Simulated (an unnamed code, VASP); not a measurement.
**Ti: VASP beside the unnamed code**

```
Ti
1.0
     4.58036    0.00000    0.00000
    -2.29018    3.96671    0.00000
     0.00000    0.00000    2.83046
Ti
3
Direct
  0.00000 0.00000 0.00000
  0.33333 0.66667 0.50000
  0.66667 0.33333 0.50000
```

Alike in both runs: task single point; functional PBE; k mesh 11 × 11 × 15; occupations fermi-dirac, width 0.05 eV; collinear spin.

|  | VASP | unnamed code |
| --- | --- | --- |
| version | VASP 6.6.1 | unnamed code |
| potentials or method | VASP PAW PBE potentials, release 64 (Ti_sv) | plane waves (420 eV) with PAW, scalar-relativistic |
| plane-wave cutoff (eV) | 520 | 420 |
| valence electrons in the cell | 36 | 36 |

```csv
,VASP,unnamed code,unnamed code less VASP
net moment per atom (μB),0.00,0.00,0.000
```

The unnamed code's warnings: seeded moment not kept.
